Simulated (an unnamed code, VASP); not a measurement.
# Nb3CdB: VASP beside the unnamed code

```
Nb Cd B
1.0
     4.13036    0.00000    0.00000
     0.00000    4.13036    0.00000
     0.00000    0.00000    4.13036
Nb Cd B
3 1 1
Direct
  0.00000 0.00000 0.50000
  0.50000 0.00000 0.00000
  0.00000 0.50000 0.00000
  0.50000 0.50000 0.50000
  0.00000 0.00000 0.00000
```

Change from the starting cell: species swapped into the KAgF3 type (Pm-3m, No. 221).

Alike in both runs: task relaxation of cell and atoms; functional PBE; k mesh 4 × 4 × 4; occupations gaussian, width 0.1 eV; no spin polarisation.

|  | VASP | unnamed code |
| --- | --- | --- |
| version | VASP 6.6.1 | unnamed code |
| potentials or method | VASP PAW PBE potentials, release 64 (Nb_sv, Cd, B), cutoff 600 eV | scalar-relativistic, plane waves, PAW |
| valence electrons in the cell | 54 | 62 |

|  | VASP | unnamed code | unnamed code less VASP |
| --- | --- | --- | --- |
| gap on the k mesh at the Fermi level, each at its own relaxed structure (eV) | none | none | - |
| relaxed volume (Å³/atom) | 17.07 | 17.09 | +0.024 |
| relaxed cell length with the largest relative difference (Å) | 4.403 | 4.405 | +0.0021 |

A gap of «none» marks a metal or a gap that the smearing closes. VASP's potentials hold 54 valence electrons a cell and the unnamed code's 62, so a difference there can come from the potentials and not from the codes.

The k mesh is coarse, so the values compare programs but aren't converged. Noted on VASP's run: the volume moved by over 15 %.

Cost of the runs:

- unnamed code: 9.6 s of wall time on 1 thread of an Arm Neoverse V1, started by `dft run input.yaml --threads 1 --pin off --max-ram 2560MiB --backend cpu --events-out ev --progress --plain --runs-dir out`.

Each time is that of a single run on a shared host, so it is rough. The unnamed code's time covers its whole relaxation, of 5 steps. The unnamed code was a development build. These times show the scale of the cost.
